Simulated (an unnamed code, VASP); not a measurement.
**Mg4Ge3N: VASP beside the unnamed code**

```
CELL_PARAMETERS angstrom
3.70000 0.00000 0.00000
-1.85000 3.20429 0.00000
0.00000 0.00000 21.90000
ATOMIC_POSITIONS crystal
Mg 0.00000 0.00000 0.80500
Mg 0.00000 0.00000 0.69500
Mg 0.66667 0.33333 0.93500
Mg 0.33333 0.66667 0.06500
Mg 0.00000 0.00000 0.30500
Mg 0.00000 0.00000 0.19500
Mg 0.66667 0.33333 0.56500
Mg 0.33333 0.66667 0.43500
Ge 0.33333 0.66667 0.63000
Ge 0.33333 0.66667 0.87000
Ge 0.00000 0.00000 0.00000
Ge 0.66667 0.33333 0.13000
Ge 0.66667 0.33333 0.37000
Ge 0.00000 0.00000 0.50000
N 0.66667 0.33333 0.75000
N 0.33333 0.66667 0.25000
```

Alike in both runs: task relaxation of cell and atoms; functional PBE; k mesh 5 × 5 × 1; occupations gaussian, width 0.2 eV; no spin polarisation.

|  | VASP | unnamed code |
| --- | --- | --- |
| version | VASP 6.6.1 | unnamed code |
| potentials or method | VASP PAW PBE potentials, release 64 (Mg, Ge_d, N) | scalar-relativistic, plane waves, PAW |
| plane-wave cutoff (eV) | 600 | 420 |
| valence electrons in the cell | 110 | 174 |

|  | VASP | unnamed code | unnamed code less VASP |
| --- | --- | --- | --- |
| gap on the k mesh at the Fermi level, each at its own relaxed structure (eV) | none | none | - |
| relaxed volume (Å³/atom) | 17.21 | 17.39 | +0.184 |
| relaxed length of the cell vector where the two differ most in proportion (Å) | 31.160 | 31.515 | +0.3548 |

A gap of «none» marks a metal or a gap that the smearing closes. VASP's potentials hold 110 valence electrons a cell and the unnamed code's 174, so a difference there can come from the potentials and not from the codes.

The k mesh is coarse, so the values compare programs but aren't converged.

Cost of the runs:

|  | VASP | unnamed code |
| --- | --- | --- |
| wall time | not given | 111 s |
| run on | 1 core | 1 thread |
| processor | Intel Xeon Platinum 8259CL (Skylake/Cascade Lake) | Intel Xeon Platinum 8488C (Sapphire Rapids) |
| launch command | `mpirun -np 1 vasp_std > vasp.out` | `dft run input.yaml --threads 1 --pin off --max-ram 2560MiB --backend cpu --events-out ev --progress --plain --runs-dir out` |

Each time is that of a single run on a host shared with other jobs, which can slow it. The unnamed code's time covers its whole relaxation, of 15 steps. The unnamed code was a development build.
